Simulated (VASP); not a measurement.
Write the native input for VASP 6.6.1 that does the following.

```
Task                   : single point
Functional             : LDA
Potentials or basis    : VASP PAW LDA potentials, release 64 (Ca_sv, Ba_sv, Se)
Cutoff                 : 500 eV
k mesh                 : 4 × 4 × 4
Occupations            : gaussian, width 0.01 eV
Spin                   : no spin polarisation
Dipole correction      : no
Further INCAR settings : ALGO = Normal; EDIFF = 1e-06; NBANDS = 24
```

The structure of BaCaSe2 lies in POSCAR:

```
BaCaSe2
1.0
    2.2207756319      1.2821654089      7.2963255843
   -2.2207756319      1.2821654089      7.2963255843
    0.0000000000     -2.5643308177      7.2963255843
Ca Ba Se
1 1 2
Direct
    1.0000000000      0.0000000000      0.0000000000
    0.5000000000      0.5000000000      0.5000000000
    0.2587972491      0.2587972491      0.2587972491
    0.7412027509      0.7412027509      0.7412027509
```

One way to write it, as run:

INCAR

```
ALGO = Normal
EDIFF = 1E-6
ENCUT = 500
GGA = CA
GGA_COMPAT = False
ISIF = 2
ISMEAR = 0
LASPH = True
LCHARG = False
LREAL = False
LWAVE = False
NBANDS = 24
NELM = 120
PREC = Accurate
SIGMA = 0.01
```

KPOINTS

```
k-points
0
Gamma
  4 4 4
```

Potentials or basis: VASP PAW LDA potentials, release 64 (Ca_sv, Ba_sv, Se).

Command:

```bash
$ cat potpaw_LDA.64/Ca_sv/POTCAR potpaw_LDA.64/Ba_sv/POTCAR potpaw_LDA.64/Se/POTCAR > POTCAR
$ mpirun -np 1 vasp_std > vasp.out
```

Results of the run:

| Property | Result |
| --- | --- |
| Pressure | -2.7 GPa |
| Largest force | 0.035 eV/Å |
| Band gap on the k mesh | 1.66 eV (least direct gap 2.22 eV) |

Caveat: spin-orbit coupling is left out, which moves the levels of the heavy elements.

Run time: 120 s on 1 thread of Intel(R) Xeon(R) Processor (Emerald Rapids) (shared host), peak memory 0.33 GiB.
